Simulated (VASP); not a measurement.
# TaTe in VASP: further runs

Runs on TaTe. Level: r2SCAN. Tasks: single point.

All numbers are computed with VASP 6.6.1; they aren't measurements. Logs are shortened: lines on timing, memory, paths and dates and some standing lists are left out, and cuts for length are marked.

## 1. The cell of the first run

The structure is cubic, space group Fm-3m (No. 225). Conventional cell: a = 5.759 Å, b = 5.759 Å, c = 5.759 Å, α = 90.00°, β = 90.00°, γ = 90.00°. Within 3.8 Å of Ta (site symmetry m-3m) lie 6 Te at 2.88 Å. Te (site symmetry m-3m) has 6 Ta at 2.88 Å within 3.8 Å.

## 2. Single point, r2SCAN, collinear spin (23.87 Å³/atom)

POSCAR reads:

```
TaTe
1.0
    0.0000000000      2.8794663213      2.8794663213
    2.8794663213      0.0000000000      2.8794663213
    2.8794663213      2.8794663213      0.0000000000
Ta Te
1 1
Direct
    0.5000000000      0.5000000000      0.5000000000
    0.0000000000      0.0000000000      0.0000000000
```

INCAR.step1 reads:

```
PREC = Accurate
ENCUT = 550
ISMEAR = 0
SIGMA = 0.05
LREAL = False
LASPH = True
NELM = 300
ISPIN = 2
MAGMOM = -1.53 0
LMAXMIX = 4
NBANDS = 20
GGA = PE
ALGO = All
EDIFF = 1E-5
LWAVE = True
LCHARG = False
GGA_COMPAT = False
ISEARCH = 1
KPAR = 4
```

INCAR.step2 reads:

```
PREC = Accurate
ENCUT = 550
EDIFF = 1E-6
ISMEAR = 0
SIGMA = 0.05
LREAL = False
LASPH = True
NELM = 300
ALGO = All
ISIF = 2
LWAVE = False
LCHARG = True
ISPIN = 2
MAGMOM = -1.53 0
LORBIT = 11
LMAXMIX = 4
METAGGA = R2SCAN
LMIXTAU = True
LVHAR = True
NBANDS = 20
ISTART = 1
GGA_COMPAT = False
ISEARCH = 1
KPAR = 4
```

KPOINTS reads:

```
Automatic mesh
0
Gamma
  10 10 10
```

Potentials or basis: VASP PAW PBE potentials, release 64 (Ta_pv, Te).

On the command line:

```sh
cat potpaw_PBE.64/Ta_pv/POTCAR potpaw_PBE.64/Te/POTCAR > POTCAR
cp INCAR.step1 INCAR
mpirun -np 4 vasp_std > vasp.out
cp INCAR.step2 INCAR
mpirun -np 4 vasp_std > vasp.out
```

OUTCAR:

```text
PREC = Accurate
   ENCUT = 550
   EDIFF = 1E-6
   ISMEAR = 0
   LREAL = False
   LASPH = True
   NELM = 300
   ISIF = 2
   ISPIN = 2
   LORBIT = 11
   METAGGA = R2SCAN
   ISTART = 1

 ion  position               nearest neighbor table
   1  0.500  0.500  0.500-   2 2.88   2 2.88   2 2.88   2 2.88   2 2.88   2 2.88
   2  0.000  0.000  0.000-   1 2.88   1 2.88   1 2.88   1 2.88   1 2.88   1 2.88

  LATTYP: Found a face centered cubic cell.
 ALAT       =     5.7589326426

  Lattice vectors:

 A1 = (   0.0000000000,   2.8794663213,   2.8794663213)
 A2 = (   2.8794663213,   0.0000000000,   2.8794663213)
 A3 = (   2.8794663213,   2.8794663213,   0.0000000000)

Analysis of symmetry for initial positions (statically):
=====================================================================
 Subroutine PRICEL returns:
 Original cell was already a primitive cell.

 Routine SETGRP: Setting up the symmetry group for a
 face centered cubic supercell.

 Subroutine GETGRP returns: Found 48 space group operations
 (whereof 48 operations were pure point group operations)
 out of a pool of 48 trial point group operations.

The static configuration has the point symmetry O_h .

Analysis of symmetry for dynamics (positions and initial velocities):
=====================================================================
 Subroutine PRICEL returns:
 Original cell was already a primitive cell.

 Routine SETGRP: Setting up the symmetry group for a
 face centered cubic supercell.

 Subroutine GETGRP returns: Found 48 space group operations
 (whereof 48 operations were pure point group operations)
 out of a pool of 48 trial point group operations.

The dynamic configuration has the point symmetry O_h .

Analysis of structural, dynamic, and magnetic symmetry:
=====================================================================
 Subroutine PRICEL returns:
 Original cell was already a primitive cell.

 Routine SETGRP: Setting up the symmetry group for a
 face centered cubic supercell.

 Subroutine GETGRP returns: Found 48 space group operations
 (whereof 48 operations were pure point group operations)
 out of a pool of 48 trial point group operations.

The overall configuration has the point symmetry O_h .

 Subroutine INISYM returns: Found 48 space group operations
 (whereof 48 operations are pure point group operations),
 and found     1 'primitive' translations

----------------------------------------------------------------------------------------
[... 115 lines left out ...]
  Fermi-wavevector in a.u.,A,eV,Ry     =   1.160297  2.192643 18.317373  1.346289
  Thomas-Fermi vector in A             =   2.296881
   LORBIT       =     11    0 simple, 1 ext, 2 COOP (PROOUT), +10 PAW based schemes
   METAGGA = R2SCAN    functional components
   LHFCALC =     F    Hartree Fock is set to
   AEXX    =    0.0000 exact exchange contribution
   IVDW    =     0    specifies the selected vdW correction
   LEPSILON=     F    determine dielectric tensor
   LRPA    =     F    only Hartree local field effects (RPA)
 spin polarized calculation
 Gauss-broadening in eV      SIGMA  =   0.05
  energy-cutoff  :      550.00
  volume of cell :       47.75
 maximum number of plane-waves:      1411
   NGX = 15   NGY = 15   NGZ = 15

 number of electron      17.0000000 magnetization      -2.0953824

 Free energy of the ion-electron system (eV)
  ---------------------------------------------------
  ext. energy  EPLUGINS =         0.00000000
  ---------------------------------------------------
  free energy    TOTEN  =       -72.37785244 eV

  energy without entropy =      -72.37379266  energy(sigma->0) =      -72.37582255

 E-fermi :   7.8417     XC(G=0): -11.4939

 val. band max:        7.8314101156   @ k =   0.3000   0.2000   0.0000
 cond. band min:       7.8448512571   @ k =   0.4000   0.2000   0.0000
 fundamental gap:      0.0134411415
 Fermi energy:         7.8416941633

 spin component 1

 k-point     1 :       0.0000    0.0000    0.0000
  band No.  band energies     occupation
      1     -27.9175      1.00000
      2     -27.9175      1.00000
      3     -27.9175      1.00000
      4      -6.7445      1.00000
      5       5.9071      1.00000
      6       5.9071      1.00000
[... 541 lines left out ...]
     19      21.3836      0.00000
     20      22.5447      0.00000

 [... further k-points ...]

 spin component 2

 k-point     1 :       0.0000    0.0000    0.0000
  band No.  band energies     occupation
      1     -29.0728      1.00000
      2     -29.0728      1.00000
      3     -29.0728      1.00000
      4      -6.8576      1.00000
      5       5.9073      1.00000
      6       5.9073      1.00000
[... 541 lines left out ...]
     19      20.7413      0.00000
     20      21.4670      0.00000

 [... further k-points ...]

------------------------ aborting loop because EDIFF is reached ----------------------------------------

  FORCE on cell =-STRESS in cart. coord.  units (eV):
  Direction    XX          YY          ZZ          XY          YZ          ZX
  --------------------------------------------------------------------------------------
  -------------------------------------------------------------------------------------
  Total        0.0754432      0.0754432      0.0754432      0.0000000      0.0000000      0.0000000
  in kB        2.5314224      2.5314224      2.5314224      0.0000000      0.0000000      0.0000000
  external PRESSURE =       2.5314224 kB  Pullay stress =       0.0000000 kB

 VOLUME and BASIS-vectors are now :
 -----------------------------------------------------------------------------
  energy-cutoff  :      550.00
  volume of cell :       47.75
      direct lattice vectors                 reciprocal lattice vectors
     0.000000000  2.879466321  2.879466321    -0.173643288  0.173643288  0.173643288
     2.879466321  0.000000000  2.879466321     0.173643288 -0.173643288  0.173643288
     2.879466321  2.879466321  0.000000000     0.173643288  0.173643288 -0.173643288

 POSITION                                       TOTAL-FORCE (eV/Angst)
 -----------------------------------------------------------------------------------
      2.87947      2.87947      2.87947        -0.000000      0.000000     -0.000000
      0.00000      0.00000      0.00000         0.000000     -0.000000      0.000000
 -----------------------------------------------------------------------------------
    total drift:                               -0.000000     -0.000000      0.000000

  FREE ENERGIE OF THE ION-ELECTRON SYSTEM (eV)
  ---------------------------------------------------
  free  energy   TOTEN  =       -72.3778524383 eV

  energy  without entropy=      -72.3737942384  energy(sigma->0) =      -72.37582334

 total charge

# of ion       s       p       d       tot
------------------------------------------
    1        0.287   6.053   2.445   8.784
    2        1.334   2.097   0.105   3.537
--------------------------------------------------
tot          1.621   8.150   2.550  12.321

 magnetization (x)

# of ion       s       p       d       tot
------------------------------------------
    1       -0.097  -0.010  -1.397  -1.504
    2       -0.003   0.085  -0.047   0.035
--------------------------------------------------
tot         -0.099   0.074  -1.444  -1.469
```

OSZICAR.step1:

```text
N       E                     dE             d eps       ncg     rms           ort
DAV:   1     0.106476548635E+03    0.10648E+03   -0.95012E+03   940   0.895E+02
DAV:   2    -0.103258543946E+02   -0.11680E+03   -0.11193E+03   940   0.225E+02
DAV:   3    -0.137036137707E+02   -0.33778E+01   -0.33249E+01   940   0.335E+01
DAV:   4    -0.137335698204E+02   -0.29956E-01   -0.29940E-01   940   0.353E+00
DAV:   5    -0.137340848530E+02   -0.51503E-03   -0.51501E-03   940   0.453E-01
SDA:   6    -0.124274885720E+02    0.13066E+01   -0.51501E-03   940   0.322E+01   0.000E+00
CGA:   7    -0.132008700430E+02   -0.77338E+00   -0.78031E+00   940   0.423E+00  -0.106E+00
CGA:   8    -0.133068452675E+02   -0.10598E+00   -0.10617E+00   940   0.444E-01  -0.240E-02
CGA:   9    -0.133231442083E+02   -0.16299E-01   -0.16297E-01   940   0.119E-01   0.252E-04
CGA:  10    -0.133275637139E+02   -0.44195E-02   -0.44227E-02   940   0.511E-02  -0.243E-04
CGA:  11    -0.133306417109E+02   -0.30780E-02   -0.29974E-02   940   0.372E-02   0.289E-03
CGA:  12    -0.133331863200E+02   -0.25446E-02   -0.25146E-02   940   0.297E-02   0.184E-04
CGA:  13    -0.133347688218E+02   -0.15825E-02   -0.16084E-02   940   0.112E-02  -0.704E-04
CGA:  14    -0.133351886589E+02   -0.41984E-03   -0.41950E-03   940   0.248E-03   0.279E-05
CGA:  15    -0.133352915065E+02   -0.10285E-03   -0.10285E-03   940   0.524E-04   0.842E-07
CGA:  16    -0.133353128788E+02   -0.21372E-04   -0.21372E-04   940   0.122E-04   0.181E-07
CGA:  17    -0.133353181129E+02   -0.52341E-05   -0.52249E-05   940   0.338E-05   0.122E-06
   1 F= -.13335318E+02 E0= -.13333482E+02  d E =-.367292E-02  mag=    -0.3929
```

Wall time 5 min (4 MPI ranks of Intel Xeon Platinum 8559C (Emerald Rapids), shared host); peak memory 0.33 GiB.

Results:

```
Free energy                                           : -72.3779 eV
Pressure                                              : 0.3 GPa
Net moment                                            : -2.10 μB per cell
Site moments                                          : Ta -1.50; Te +0.04 μB
Valence electrons inside the program's atomic spheres : Ta 8.78; Te 3.54
```

Caveat: the PAW data sets were made with another functional, which shifts forces and pressure a little; spin-orbit coupling is left out, which moves the levels of the heavy elements.

## 3. Single point, r2SCAN, collinear spin

POSCAR is that of step 2.

INCAR.step1 reads:

```
  PREC = Accurate
  ENCUT = 550
  ISMEAR = 0
  SIGMA = 0.05
  LREAL = F
  LASPH = T
  NELM = 300
  ISPIN = 2
  MAGMOM = 0.5 0
  LMAXMIX = 4
  NBANDS = 20
  GGA = PE
  ALGO = All
  EDIFF = 1E-5
  LWAVE = T
  LCHARG = F
  GGA_COMPAT = F
  ISEARCH = 1
  KPAR = 4
```

INCAR.step2 reads:

```
  PREC = Accurate
  ENCUT = 550
  EDIFF = 1E-6
  ISMEAR = 0
  SIGMA = 0.05
  LREAL = F
  LASPH = T
  NELM = 300
  ALGO = All
  ISIF = 2
  LWAVE = F
  LCHARG = F
  ISPIN = 2
  MAGMOM = 0.5 0
  LORBIT = 11
  LMAXMIX = 4
  METAGGA = R2SCAN
  LMIXTAU = T
  NBANDS = 20
  ISTART = 1
  GGA_COMPAT = F
  ISEARCH = 1
  KPAR = 4
```

KPOINTS reads:

```
regular mesh
0
Gamma
  10 10 10
```

Potentials or basis: VASP PAW PBE potentials, release 64 (Ta_pv, Te).

On the command line:

```sh
cat potpaw_PBE.64/Ta_pv/POTCAR potpaw_PBE.64/Te/POTCAR > POTCAR
cp INCAR.step1 INCAR
mpirun -np 4 vasp_std > vasp.out
cp INCAR.step2 INCAR
mpirun -np 4 vasp_std > vasp.out
```

Wall time 2.5 min (4 MPI ranks of AMD EPYC 9R45 (Zen 5), shared host); peak memory 0.31 GiB.

It converged, with:

| Quantity | Value |
| --- | --- |
| Free energy | -72.3779 eV |
| Pressure | 0.3 GPa |
| Net moment | 2.10 μB per cell |
| Site moments | Ta +1.50; Te -0.04 μB |
| Valence electrons inside the program's atomic spheres | Ta 8.78; Te 3.54 |

Levels at points of the mesh, in eV from the Fermi level:
Spin up:
| k point | band 8 | band 9 | band 10 | band 11 | band 12 | band 13 |
| --- | --- | --- | --- | --- | --- | --- |
| (0.00, 0.00, 0.00) | -1.93 | -1.93 | -1.93 | -1.29 | -1.29 | 1.92 |
| (0.50, 0.00, 0.00) | -0.19 | -0.19 | -0.07 | 2.07 | 4.46 | 4.46 |
| (0.50, 0.50, 0.00) | -3.33 | -0.90 | -0.45 | 0.44 | 0.44 | 2.44 |
Spin down:
```
           k point  band 3  band 4  band 5  band 6  band 7  band 8  band 9  band 10  band 11  band 12
(0.00, 0.00, 0.00)  -35.76  -14.59   -1.93   -1.93   -1.93   -0.32   -0.32    -0.32    -0.04    -0.04
(0.50, 0.00, 0.00)  -35.76  -12.92   -7.53   -4.57   -4.57    1.72    1.72     1.85     2.59     5.19
(0.50, 0.50, 0.00)  -35.78  -13.12   -6.07   -3.66   -3.66   -1.99    0.64     0.87     2.51     2.51
```

Caveat: the PAW data sets were made with another functional, which shifts forces and pressure a little; spin-orbit coupling is left out, which moves the levels of the heavy elements.

## 4. Single point, r2SCAN, collinear spin (24.73 Å³/atom)

POSCAR reads:

```
TaTe
1.0
    0.0000000000      2.9115419774      2.9115419775
    5.8346199334      2.9115419774      2.9115419775
    5.8346199334      5.8230839548      0.0000000001
Ta Te
2 2
Direct
    0.5000000000      0.5000000000      0.0000000000
    0.5000000000      0.5000000000      0.5000000000
    0.0000000000      0.0000000000      0.0000000000
    0.0000000000      0.0000000000      0.5000000000
```

INCAR.step1 reads:

```
ALGO = Normal
EDIFF = 1E-4
ENCUT = 520
GGA = PE
ISMEAR = 0
ISPIN = 2
LASPH = T
LCHARG = F
LMAXMIX = 4
LREAL = F
LWAVE = T
MAGMOM = 1.55 -1.55 0 0
NBANDS = 29
NELM = 150
PREC = Accurate
SIGMA = 0.05
```

INCAR.step2 reads:

```
ALGO = Normal
EDIFF = 1E-6
ENCUT = 520
ISIF = 2
ISMEAR = 0
ISPIN = 2
ISTART = 1
LASPH = T
LCHARG = F
LMAXMIX = 4
LMIXTAU = T
LORBIT = 11
LREAL = F
LWAVE = F
MAGMOM = 1.55 -1.55 0 0
METAGGA = R2SCAN
NBANDS = 29
NELM = 150
PREC = Accurate
SIGMA = 0.05
```

KPOINTS reads:

```
k-points
0
Gamma
  10 10 5
```

On the command line:

```sh
cat potpaw_PBE.64/Ta_pv/POTCAR potpaw_PBE.64/Te/POTCAR > POTCAR
cp INCAR.step1 INCAR
mpirun -np 1 vasp_std > vasp.out
cp INCAR.step2 INCAR
mpirun -np 1 vasp_std > vasp.out
```

Run time: 58 min. Hardware: 1 thread of Intel Xeon 8259CL, shared host; peak memory 0.64 GiB.

The run converged. Its results:

| Quantity | Value |
| --- | --- |
| Free energy | -144.9736 eV |
| Pressure | -2.4 GPa |
| Band gap on the k mesh | zero (filled and empty bands overlap) |
| Net moment | 0.00 μB per cell |
| Site moments | Ta +1.52, -1.52; Te +0.00, -0.00 μB |
| Valence electrons inside the program's atomic spheres | Ta 8.74; Te 3.53 |

Levels at points of the mesh, in eV from the Fermi level:
Spin up:
```csv
k point,band 15,band 16,band 17,band 18,band 19,band 20
"(0.00, 0.00, 0.00)",-1.86,-1.42,-1.42,-0.77,-0.69,-0.48
"(0.50, 0.00, 0.00)",-0.27,-0.12,-0.06,1.81,1.87,1.87
"(0.50, 0.50, 0.00)",-2.69,-2.69,-0.85,0.26,0.29,0.45
```
Spin down:
```tsv
k point	band 13	band 14	band 15	band 16	band 17	band 18	band 19	band 20	band 21	band 22
(0.00, 0.00, 0.00)	-1.89	-1.89	-1.86	-1.42	-1.42	-0.77	-0.69	-0.48	-0.29	0.53
(0.50, 0.00, 0.00)	-4.56	-4.55	-0.27	-0.12	-0.06	1.81	1.87	1.87	2.29	2.39
(0.50, 0.50, 0.00)	-3.58	-3.54	-2.69	-2.69	-0.85	0.26	0.29	0.45	0.61	1.68
```

Caveat: the PAW data sets were made with another functional, which shifts forces and pressure a little; spin-orbit coupling is left out, which moves the levels of the heavy elements.
